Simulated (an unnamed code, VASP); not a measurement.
One calculation of Ag, two programs

INCAR

```
ALGO = Normal
EDIFF = 1E-7
ENCUT = 520
GGA = PE
ISIF = 2
ISMEAR = -1
LASPH = T
LCHARG = T
LELF = T
LREAL = F
LVHAR = T
LWAVE = F
NBANDS = 18
NELM = 100
PREC = Accurate
SIGMA = 0.1
```

Contents of KPOINTS:

```
k-points
0
Gamma
  15 15 15
```

POSCAR

```
Ag
1.0
   -2.3551260909      2.3551260909      1.2465227290
    2.3551260909     -2.3551260909      1.2465227290
    2.3551260909      2.3551260909     -1.2465227290
Ag
2
Direct
   -0.3750000000     -0.1250000000     -0.2500000000
    0.3750000000      0.1250000000      0.2500000000
```

Input for the unnamed code:

```yaml
crystal:
  lattice:
    - [-2.3551260909, 2.3551260909, 1.246522729]
    - [2.3551260909, -2.3551260909, 1.246522729]
    - [2.3551260909, 2.3551260909, -1.246522729]
  atoms:
    - { symbol: Ag, position: [-0.375, -0.125, -0.25] }
    - { symbol: Ag, position: [0.375, 0.125, 0.25] }
kpoints:
  mp_grid: { grid: [15, 15, 15] }
scf:
  occupations: { method: fermi_dirac, width: 0.1 }
hamiltonian:
  xc: pbe
  pseudopotentials: { kind: paw }
output:
  forces: true
  stress: true
  eigenvalues: true
  populations: true
  write_density: true
  write_potential: true
  elf: true
  volumetric_format: npy
```

Change from the starting cell: volume scaled by 0.7, PAW files.

Alike in both runs: task single point; functional PBE; k mesh 15 × 15 × 15; occupations fermi-dirac, width 0.1 eV; no spin polarisation.

|  | VASP | unnamed code |
| --- | --- | --- |
| version | VASP 6.6.1 | unnamed code |
| potentials or method | VASP PAW PBE potentials, release 64 (Ag) | PAW with the unnamed code's default frozen-core files, scalar-relativistic |
| plane-wave cutoff (eV) | 520 | 420 |
| valence electrons in the cell | 22 | 38 |

|  | VASP | unnamed code | unnamed code less VASP |
| --- | --- | --- | --- |
| pressure (GPa) | 71.0 | 71.9 | +0.87 |

Both programs put the cell under a high pressure, so it lies far from rest at this level. With one functional, cell and mesh, what is left measures potentials, basis and numerics. VASP's potentials hold 22 valence electrons a cell and the unnamed code's 38, so a difference there can come from the potentials and not from the codes.

Noted on VASP's run: the cell as given lies far from equilibrium.

How long it took:

|  | unnamed code | VASP |
| --- | --- | --- |
| wall time | 3.8 s | not given |
| run on | 1 thread | 1 core |
| processor | AMD EPYC 9R45 (Zen 5) | Intel Xeon 8259CL |
| launch command | `dft run input.yaml --threads 1 --pin off --max-ram 2048MiB --backend cpu --events-out ev --progress --plain --runs-dir out` | `mpirun -np 1 vasp_std > vasp.out` |

Each time is that of a single run on a host shared with other jobs, which can slow it. A run may also have computed things that aren't shown. The unnamed code was a development build. These times show the scale of the cost.
